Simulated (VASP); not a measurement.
# MgH (Pm-3m) in VASP: further runs

Runs on MgH. Level: PBE. Tasks: single point, relaxation of cell and atoms.

Everything below comes from runs of VASP 6.6.1. Logs are shortened: lines on timing, memory, paths and dates and some standing lists are left out, and cuts for length are marked.

### Step 1. The cell of the first run

The structure is cubic, space group Pm-3m (No. 221). The conventional cell has a = 2.896 Å, b = 2.896 Å, c = 2.896 Å, α = 90.00°, β = 90.00°, γ = 90.00°. Mg (site symmetry m-3m) has 8 H at 2.51 Å and 6 Mg at 2.90 Å within 3.3 Å. H (site symmetry m-3m) has 8 Mg at 2.51 Å and 6 H at 2.90 Å within 3.3 Å.

The cell was generated, and may not be a known phase.

### Step 2. Single point, PBE

INCAR reads:

```
SYSTEM = MgH
PREC = Accurate
ENCUT = 600
EDIFF = 1E-6
ISMEAR = 0
SIGMA = 0.1
LREAL = .False.
LASPH = .True.
NELM = 120
ALGO = Normal
ISIF = 2
LWAVE = .False.
LCHARG = .True.
GGA = PE
LELF = .True.
LVHAR = .True.
NBANDS = 8
GGA_COMPAT = .False.
```

KPOINTS reads:

```
regular mesh
0
Gamma
  6 6 6
  0 0 0
```

POSCAR reads:

```
MgH
1.0
    2.8956260700      0.0000000000      0.0000000000
    0.0000000000      2.8956260700      0.0000000000
    0.0000000000      0.0000000000      2.8956260700
Mg H
1 1
Direct
    0.0000000000      0.0000000000      0.0000000000
    0.5000000000      0.5000000000      0.5000000000
```

Potentials or basis: VASP PAW PBE potentials, release 64 (Mg, H).

The run is started by

```sh
$ cat potpaw_PBE.64/Mg/POTCAR potpaw_PBE.64/H/POTCAR > POTCAR
$ mpirun -np 1 vasp_std > vasp.out
```

OUTCAR:

```text
SYSTEM = MgH
   PREC = Accurate
   ENCUT = 600
   EDIFF = 1E-6
   ISMEAR = 0
   LREAL = .False.
   LASPH = .True.
   NELM = 120
   ISIF = 2
   GGA = PE

 ion  position               nearest neighbor table
   1  0.000  0.000  0.000-
   2  0.500  0.500  0.500-

  LATTYP: Found a simple cubic cell.
 ALAT       =     2.8956260700

  Lattice vectors:

 A1 = (   2.8956260700,   0.0000000000,   0.0000000000)
 A2 = (   0.0000000000,   2.8956260700,   0.0000000000)
 A3 = (   0.0000000000,   0.0000000000,   2.8956260700)

Analysis of symmetry for initial positions (statically):
=====================================================================
 Subroutine PRICEL returns:
 Original cell was already a primitive cell.

 Routine SETGRP: Setting up the symmetry group for a
 simple cubic supercell.

 Subroutine GETGRP returns: Found 48 space group operations
 (whereof 48 operations were pure point group operations)
 out of a pool of 48 trial point group operations.

The static configuration has the point symmetry O_h .

Analysis of symmetry for dynamics (positions and initial velocities):
=====================================================================
 Subroutine PRICEL returns:
 Original cell was already a primitive cell.

 Routine SETGRP: Setting up the symmetry group for a
 simple cubic supercell.

 Subroutine GETGRP returns: Found 48 space group operations
 (whereof 48 operations were pure point group operations)
 out of a pool of 48 trial point group operations.

The dynamic configuration has the point symmetry O_h .

 Subroutine INISYM returns: Found 48 space group operations
 (whereof 48 operations are pure point group operations),
 and found     1 'primitive' translations

----------------------------------------------------------------------------------------

                                     Primitive cell

  volume of cell :      24.2788

  direct lattice vectors                    reciprocal lattice vectors
     2.895626070  0.000000000  0.000000000     0.345348459  0.000000000  0.000000000
     0.000000000  2.895626070  0.000000000     0.000000000  0.345348459  0.000000000
     0.000000000  0.000000000  2.895626070     0.000000000  0.000000000  0.345348459

  length of vectors
     2.895626070  2.895626070  2.895626070     0.345348459  0.345348459  0.345348459

  position of ions in fractional coordinates (direct lattice)
     0.000000000  0.000000000  0.000000000
     0.500000000  0.500000000  0.500000000

  ion indices of the primitive-cell ions
   primitive index   ion index
                 1           1
                 2           2

----------------------------------------------------------------------------------------

 KPOINTS: regular mesh

Automatic generation of k-mesh.
 Grid dimensions read from file:
 generate k-points for:    6    6    6

 Generating k-lattice:

  Cartesian coordinates                     Fractional coordinates (reciprocal lattice)
     0.057558076  0.000000000  0.000000000     0.166666667  0.000000000  0.000000000
     0.000000000  0.057558076  0.000000000     0.000000000  0.166666667  0.000000000
     0.000000000  0.000000000  0.057558076     0.000000000  0.000000000  0.166666667

  Length of vectors
     0.057558076  0.057558076  0.057558076

  Shift w.r.t. Gamma in fractional coordinates (k-lattice)
     0.000000000  0.000000000  0.000000000

 Subroutine IBZKPT returns following result:
 ===========================================

 Found     20 irreducible k-points:

 Following reciprocal coordinates:
            Coordinates               Weight
  0.000000  0.000000  0.000000      1.000000
  0.166667  0.000000  0.000000      6.000000
  0.333333  0.000000  0.000000      6.000000
  0.500000  0.000000  0.000000      3.000000
  0.166667  0.166667  0.000000     12.000000
  0.333333  0.166667  0.000000     24.000000
[... 12 lines left out ...]
  0.500000  0.500000  0.333333      6.000000
  0.500000  0.500000  0.500000      1.000000
   k-points           NKPTS =     20   k-points in BZ     NKDIM =     20   number of bands    NBANDS=      8
   number of dos      NEDOS =    301   number of ions     NIONS =      2
   total plane-waves  NPLWV =  13824
   dimension x,y,z NGX =    24 NGY =   24 NGZ =   24
   dimension x,y,z NGXF=    48 NGYF=   48 NGZF=   48
   ions per type =               1   1
   NGX,Y,Z   is equivalent  to a cutoff of  13.78, 13.78, 13.78 a.u.
   NGXF,Y,Z  is equivalent  to a cutoff of  27.56, 27.56, 27.56 a.u.
 SYSTEM =  MgH
   PREC   = accura    normal or accurate (medium, high low for compatibility)
   ISTART =      0    job   : 0-new  1-cont  2-samecut
   ICHARG =      2    charge: 1-file 2-atom 10-const
   ISPIN  =      1    spin polarized calculation?
   LNONCOLLINEAR =      F non collinear calculations
   LSORBIT =      F    spin-orbit coupling
   LASPH  =      T    aspherical Exc in radial PAW
   ENCUT  =  600.0 eV  44.10 Ry    6.64 a.u.   5.78  5.78  5.78*2*pi/ulx,y,z
   NELM   =    120;   NELMIN=  2; NELMDL= -5     # of ELM steps
   EDIFF  = 0.1E-05   stopping-criterion for ELM
   LREAL  =      F    real-space projection
   EDIFFG = 0.1E-04   stopping-criterion for IOM
   NSW    =      0    number of steps for IOM
   IBRION =     -1    ionic relax: 0-MD 1-quasi-New 2-CG
   NFREE  =      0    steps in history (QN), initial steepest desc. (CG)
   ISIF   =      2    stress and relaxation
   ISYM   =      2    0-nonsym 1-usesym 2-fastsym
   POTIM  = 0.5000    time-step for ionic-motion
   TEBEG  =    0.0;   TEEND  =   0.0 temperature during run
   PSTRESS=    0.0 pullay stress
   NELECT =       3.0000    total number of electrons
   NUPDOWN=      -1.0000    fix difference up-down
   EMIN   =  10.00;   EMAX   =-10.00  energy-range for DOS
   EFERMI =   0.00;   METHOD = LEGACY
   ISMEAR =     0;   SIGMA  =   0.10  broadening in eV -4-tet -1-fermi 0-gaus
   EFERMI_NEDOS =   21; number of points for ismear=-14 and -15
   IALGO  =     38    algorithm
   IMIX   =      4    mixing-type and parameters
     AMIX     =   0.40;   BMIX     =  1.00
     AMIX_MAG =   1.60;   BMIX_MAG =  1.00
  volume/ion in A,a.u.               =      12.14        81.92
  Fermi-wavevector in a.u.,A,eV,Ry     =   0.815404  1.540890  9.046289  0.664883
  Thomas-Fermi vector in A             =   1.925486
   LORBIT       =      0    0 simple, 1 ext, 2 COOP (PROOUT), +10 PAW based schemes
   GGA     = PE    functional components
   LHFCALC =     F    Hartree Fock is set to
   AEXX    =    0.0000 exact exchange contribution
   IVDW    =     0    specifies the selected vdW correction
   LEPSILON=     F    determine dielectric tensor
   LRPA    =     F    only Hartree local field effects (RPA)
 non-spin polarized calculation
 Gauss-broadening in eV      SIGMA  =   0.10
  energy-cutoff  :      600.00
  volume of cell :       24.28
 maximum number of plane-waves:       840
 NGX is ok and might be reduce to    24
   NGX = 11   NGY = 11   NGZ = 11

 number of electron       3.0000000 magnetization

 Free energy of the ion-electron system (eV)
  ---------------------------------------------------
  ext. energy  EPLUGINS =         0.00000000
  ---------------------------------------------------
  free energy    TOTEN  =        -4.04251380 eV

  energy without entropy =       -4.03655532  energy(sigma->0) =       -4.03953456

 E-fermi :   3.1653     XC(G=0):  -9.0122

 val. band max:        3.1427203696   @ k =   0.3333   0.1667   0.1667
 cond. band min:       3.5739418843   @ k =   0.3333   0.3333   0.0000
 fundamental gap:      0.4312215147
 Fermi energy:         3.1652515748

 k-point     1 :       0.0000    0.0000    0.0000
  band No.  band energies     occupation
      1      -5.9253      2.00000
      2       8.7779      0.00000
      3      11.1967      0.00000
      4      11.1967      0.00000
      5      12.3541      0.00000
      6      12.3541      0.00000
      7      12.3541      0.00000
      8      26.0545      0.00000

 k-point     2 :       0.1667    0.0000    0.0000
  band No.  band energies     occupation
      1      -5.4598      2.00000
      2       6.1590      0.00000
      3       9.9645      0.00000
      4      11.6446      0.00000
      5      12.7638      0.00000
      6      12.7638      0.00000
      7      17.1481      0.00000
      8      22.8918      0.00000

 k-point     3 :       0.3333    0.0000    0.0000
  band No.  band energies     occupation
      1      -4.1327      2.00000
      2       2.2699      2.00000
      3      10.5302      0.00000
      4      12.8947      0.00000
      5      13.9825      0.00000
      6      13.9825      0.00000
      7      19.1924      0.00000
      8      19.1924      0.00000

 k-point     4 :       0.5000    0.0000    0.0000
  band No.  band energies     occupation
      1      -2.8000      2.00000
      2       0.0518      2.00000
      3      10.9047      0.00000
      4      14.0210      0.00000
      5      15.5327      0.00000
      6      15.5327      0.00000
      7      16.7912      0.00000
      8      16.7912      0.00000

 k-point     5 :       0.1667    0.1667    0.0000
  band No.  band energies     occupation
      1      -4.9993      2.00000
      2       6.1132      0.00000
      3       7.2471      0.00000
      4      11.0897      0.00000
      5      13.1771      0.00000
      6      16.7583      0.00000
      7      18.0591      0.00000
      8      19.1585      0.00000
[... 133 lines left out ...]
 k-point    18 :       0.5000    0.3333    0.3333
  band No.  band energies     occupation
      1       0.1732      2.00000
      2       3.8272      0.00000
      3       6.3798      0.00000
      4       8.5394      0.00000
      5       8.7300      0.00000
      6      10.8116      0.00000
      7      13.2870      0.00000
      8      16.3838      0.00000

 k-point    19 :       0.5000    0.5000    0.3333
  band No.  band energies     occupation
      1       1.0231      2.00000
      2       5.4892      0.00000
      3       5.4892      0.00000
      4       6.8626      0.00000
      5       9.3553      0.00000
      6      10.9136      0.00000
      7      10.9136      0.00000
      8      14.6628      0.00000

 k-point    20 :       0.5000    0.5000    0.5000
  band No.  band energies     occupation
      1       1.7383      2.00000
      2       7.7342      0.00000
      3       7.7342      0.00000
      4       7.7342      0.00000
      5       7.7461      0.00000
      6       7.7461      0.00000
      7       7.7461      0.00000
      8      13.0650      0.00000

------------------------ aborting loop because EDIFF is reached ----------------------------------------

  FORCE on cell =-STRESS in cart. coord.  units (eV):
  Direction    XX          YY          ZZ          XY          YZ          ZX
  --------------------------------------------------------------------------------------
  -------------------------------------------------------------------------------------
  Total        0.1257403      0.1257403      0.1257403     -0.0000000      0.0000000     -0.0000000
  in kB        8.2977016      8.2977016      8.2977016     -0.0000000      0.0000000     -0.0000000
  external PRESSURE =       8.2977016 kB  Pullay stress =       0.0000000 kB

 VOLUME and BASIS-vectors are now :
 -----------------------------------------------------------------------------
  energy-cutoff  :      600.00
  volume of cell :       24.28
      direct lattice vectors                 reciprocal lattice vectors
     2.895626070  0.000000000  0.000000000     0.345348459  0.000000000  0.000000000
     0.000000000  2.895626070  0.000000000     0.000000000  0.345348459  0.000000000
     0.000000000  0.000000000  2.895626070     0.000000000  0.000000000  0.345348459

 POSITION                                       TOTAL-FORCE (eV/Angst)
 -----------------------------------------------------------------------------------
      0.00000      0.00000      0.00000         0.000000      0.000000      0.000000
      1.44781      1.44781      1.44781         0.000000      0.000000      0.000000
 -----------------------------------------------------------------------------------
    total drift:                                0.000000     -0.000000     -0.000000

  FREE ENERGIE OF THE ION-ELECTRON SYSTEM (eV)
  ---------------------------------------------------
  free  energy   TOTEN  =        -4.0425137981 eV

  energy  without entropy=       -4.0365553195  energy(sigma->0) =       -4.03953456
```

Run time: 3.9 s. Hardware: 1 thread of AMD EPYC 7R13 (Zen 3), shared host; peak memory 0.1 GiB.

What came out:

| Item | Value |
| --- | --- |
| Free energy | -4.0425 eV |
| Pressure | 0.8 GPa |
| Band gap on the k mesh | zero (an odd number of electrons rules out a gap without spin polarisation) |

Caveat: the k points lie up to 0.36 Å⁻¹ apart, too coarse for converged energies and pressures of a metal; an odd number of electrons without spin polarisation forces a metal; a magnetic or distorted state may lie lower.

### Step 3. Single point, PBE

This run uses another cell than the first one, of 12.40 Å³/atom.

INCAR reads:

```
PREC = Accurate ; ENCUT = 600
EDIFF = 1E-6 ; ISMEAR = 0
SIGMA = 0.1 ; LREAL = False
LASPH = True ; NELM = 120
ALGO = Normal ; ISIF = 2
LWAVE = False ; LCHARG = False
GGA = PE ; NBANDS = 8
GGA_COMPAT = False
```

KPOINTS reads:

```
Automatic mesh
0
Gamma
  20 20 20
```

POSCAR reads:

```
MgH
1.0
    2.9161166288      0.0000000000      0.0000000000
    0.0000000000      2.9161166288      0.0000000000
    0.0000000000      0.0000000000      2.9161166288
Mg H
1 1
Direct
    0.0000000000      0.0000000000      0.0000000000
    0.5000000000      0.5000000000      0.5000000000
```

Potentials or basis: VASP PAW PBE potentials, release 64 (Mg, H).

The run is started by

```sh
$ cat potpaw_PBE.64/Mg/POTCAR potpaw_PBE.64/H/POTCAR > POTCAR
$ mpirun -np 1 vasp_std > vasp.out
```

Wall time 27 s (1 thread of AMD EPYC 7R13 (Zen 3), shared host); peak memory 0.17 GiB.

Results (log left out):

```yaml
Free_energy: -4.0587 eV
Pressure: -0.2 GPa
Band_gap_on_the_k_mesh: zero (an odd number of electrons rules out a gap without spin polarisation)
```

Levels at points of the mesh, in eV from the Fermi level:
```tsv
k point	band 1	band 2	band 3	band 4	band 5
(0.00, 0.00, 0.00)	-9.07	5.34	7.86	7.86	8.95
(0.50, 0.00, 0.00)	-5.99	-3.20	7.47	10.64	12.13
(0.50, 0.50, 0.00)	-3.55	0.43	0.43	1.91	12.44
(0.50, 0.50, 0.50)	-1.54	4.38	4.38	4.38	4.46
```

Caveat: an odd number of electrons without spin polarisation forces a metal; a magnetic or distorted state may lie lower.

### Step 4. Single point, PBE

This run uses another cell than the first one, of 12.40 Å³/atom.

INCAR reads:

```
SYSTEM = MgH
PREC     = Accurate       ! precision mode
ENCUT    = 600            ! plane-wave cutoff, eV
EDIFF    = 1E-6           ! SCF threshold, eV
ISMEAR   = -5             ! smearing method
SIGMA    = 0.1            ! smearing width, eV
LREAL    = .False.        ! projectors in reciprocal space
LASPH    = .True.         ! aspherical terms in the spheres
NELM     = 120            ! most SCF steps
ALGO     = Normal         ! electronic algorithm
ISIF     = 2              ! what is computed and relaxed
LWAVE    = .False.        ! write WAVECAR
LCHARG   = .True.         ! write CHGCAR
GGA      = PE             ! functional
LELF     = .True.         ! ELF
LVHAR    = .True.       
NBANDS   = 8              ! bands
GGA_COMPAT= .False.
```

KPOINTS reads:

```
Automatic mesh
0
Gamma
  20 20 20
  0 0 0
```

POSCAR is that of step 3.

The run is started by

```sh
$ cat potpaw_PBE.64/Mg/POTCAR potpaw_PBE.64/H/POTCAR > POTCAR
$ mpirun -np 1 vasp_std > vasp.out
```

It took 30 s on 1 thread of AMD EPYC 7R13 (Zen 3), shared host; peak memory 0.17 GiB.

Results (log left out):

```yaml
Free_energy: -4.0580 eV
Pressure: -0.2 GPa
Band_gap_on_the_k_mesh: zero (an odd number of electrons rules out a gap without spin polarisation)
```

Levels at points of the mesh, in eV from the Fermi level:
| k point | band 1 | band 2 | band 3 | band 4 | band 5 |
| --- | --- | --- | --- | --- | --- |
| (0.00, 0.00, 0.00) | -9.07 | 5.35 | 7.87 | 7.87 | 8.96 |
| (0.50, 0.00, 0.00) | -5.98 | -3.19 | 7.48 | 10.65 | 12.14 |
| (0.50, 0.50, 0.00) | -3.55 | 0.44 | 0.44 | 1.92 | 12.44 |
| (0.50, 0.50, 0.50) | -1.53 | 4.39 | 4.39 | 4.39 | 4.47 |

Caveat: an odd number of electrons without spin polarisation forces a metal; a magnetic or distorted state may lie lower; tetrahedron occupations give inexact forces and stress in metals.

### Step 5. Relaxation of cell and atoms, PBE

INCAR reads:

```
PREC     = Accurate       # precision mode
ENCUT    = 600            # plane-wave cutoff, eV
EDIFF    = 1E-7           # SCF threshold, eV
ISMEAR   = 0              # smearing method
SIGMA    = 0.1            # smearing width, eV
LREAL    = False          # projectors in reciprocal space
LASPH    = True           # aspherical terms in the spheres
NELM     = 120            # most SCF steps
ALGO     = Normal         # electronic algorithm
ISIF     = 3              # what is computed and relaxed
LWAVE    = False          # write WAVECAR
LCHARG   = False          # write CHGCAR
GGA      = PE             # functional
IBRION   = 2              # ionic algorithm
NSW      = 100            # ionic steps
EDIFFG   = -0.01          # ionic threshold
GGA_COMPAT= False        
NELMIN   = 4
```

KPOINTS reads:

```
Automatic mesh
0
Gamma
  20 20 20
```

POSCAR reads:

```
MgH
1.0
    2.8956260700      0.0000000000      0.0000000000
    0.0000000000      2.8956260700      0.0000000000
    0.0000000000      0.0000000000      2.8956260700
Mg H
1 1
Direct
    0.0000000000      0.0000000000      0.0000000000
    0.5000000000      0.5000000000      0.5000000000
```

The run is started by

```sh
$ cat potpaw_PBE.64/Mg/POTCAR potpaw_PBE.64/H/POTCAR > POTCAR
$ mpirun -np 1 vasp_std > vasp.out
```

Wall time 35 s (1 thread of AMD EPYC 7R13 (Zen 3), shared host); peak memory 0.16 GiB.

It converged, with:

```yaml
Free_energy: -4.0587 eV
Relaxed_volume: 12.36 Å³/atom
Relaxed_cell: a = 2.913 Å, b = 2.913 Å, c = 2.913 Å, α = 90.00°, β = 90.00°, γ = 90.00°
Space_group_after_relaxing_to_0.1_Å: Pm-3m (No. 221)
Energy_gained_by_relaxing: 0.5 meV/atom
Ionic_steps: 3
Pressure_after_relaxing: 0.0 GPa
Band_gap_on_the_k_mesh: zero (an odd number of electrons rules out a gap without spin polarisation)
```

The path:
| step | energy change (eV) | largest force (eV/Å) | pressure (GPa) | volume (Å³) |
| --- | --- | --- | --- | --- |
| 1 | 0.0000 | 0.0000 | 0.78 | 24.28 |
| 2 | -0.0008 | 0.0000 | 0.38 | 24.49 |
| 3 | -0.0010 | 0.0000 | -0.03 | 24.71 |

Final structure:
```xyz
2
Lattice="2.9127 0.0000 0.0000 0.0000 2.9127 0.0000 0.0000 0.0000 2.9127" Properties=species:S:1:pos:R:3 pbc="T T T"
Mg    0.0000    0.0000    0.0000
H     1.4564    1.4564    1.4564
```

Levels at points of the mesh, in eV from the Fermi level:
| k point | band 1 | band 2 | band 3 | band 4 | band 5 |
| --- | --- | --- | --- | --- | --- |
| (0.00, 0.00, 0.00) | -9.10 | 5.36 | 7.87 | 7.87 | 8.97 |
| (0.50, 0.00, 0.00) | -6.01 | -3.20 | 7.49 | 10.65 | 12.15 |
| (0.50, 0.50, 0.00) | -3.57 | 0.42 | 0.42 | 1.92 | 12.46 |
| (0.50, 0.50, 0.50) | -1.54 | 4.39 | 4.39 | 4.46 | 4.46 |

Caveat: an odd number of electrons without spin polarisation forces a metal; a magnetic or distorted state may lie lower.

### Step 6. Overview

```csv
task,cell,k mesh,smearing,gap on the mesh (eV),pressure (GPa)
single point,"a = 2.896 Å, 2 atoms",6 × 6 × 6,gaussian 0.1 eV,none,0.8
single point,"a = 2.916 Å, 2 atoms",20 × 20 × 20,gaussian 0.1 eV,none,-0.2
single point,"a = 2.916 Å, 2 atoms",20 × 20 × 20,tetrahedron,none,-0.2
relaxation of cell and atoms,"relaxed from a = 2.896 Å, 2 atoms",20 × 20 × 20,gaussian 0.1 eV,none,0.0
```

Alike in all rows: level PBE; potentials or basis VASP PAW PBE potentials, release 64 (Mg, H); no spin polarisation; cutoff (eV) 600.

Caveats: some runs use coarse meshes; an odd number of electrons without spin polarisation forces a metal; a magnetic or distorted state may lie lower; tetrahedron occupations give inexact forces and stress in metals (at least some runs).

Absolute energies hang on the potentials; compare differences alone.

The gap in the log of VASP goes by the Fermi energy; the results here count the filled bands.